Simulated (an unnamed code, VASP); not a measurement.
# Two plane-wave programs on Te2Mo

```
CELL_PARAMETERS angstrom
3.50388 0.00000 0.00000
-1.75194 3.03445 0.00000
0.00000 0.00000 24.76772
ATOMIC_POSITIONS crystal
Te 0.33333 0.66667 0.18169
Te 0.33333 0.66667 0.32841
Te 0.66667 0.33333 0.47497
Te 0.66667 0.33333 0.62168
Mo 0.66667 0.33333 0.25505
Mo 0.33333 0.66667 0.54833
```

Alike in both runs: task single point; functional PBE; dispersion D3(BJ); k mesh 9 × 9 × 1; occupations gaussian, width 0.05 eV; no spin polarisation.

```csv
,VASP,unnamed code
version,VASP 6.6.1,unnamed code
potentials or method,"VASP PAW PBE potentials, release 64 (Te, Mo_sv)","scalar-relativistic, plane waves, PAW"
plane-wave cutoff (eV),520,420
valence electrons in the cell,52,92
```

The unnamed code gave:

| Property | Result |
| --- | --- |
| gap on the k mesh at the Fermi level (eV) | 1.09 |
| least direct gap on the mesh (eV) | 1.15 |
| rms of the force components (eV/Å) | 0.041 |

Question: Estimate VASP's values.

Answer: gap on the k mesh at the Fermi level (eV): 1.09; least direct gap on the mesh (eV): 1.15; rms of the force components (eV/Å): 0.045.

VASP's potentials hold 52 valence electrons a cell and the unnamed code's 92, so a difference there can come from the potentials and not from the codes.

Neither program's run includes spin-orbit coupling.

Cost of the runs:

- unnamed code: 9.7 s of wall time on 1 thread of an Intel Xeon 6975P-C (Granite Rapids), started by `dft run input.yaml --threads 1 --pin off --max-ram 3072MiB --backend cpu --events-out ev --progress --plain --runs-dir out`.

Each run was timed once on a shared host, so it is rough. A run may also have computed things that aren't shown. The unnamed code was a development build.
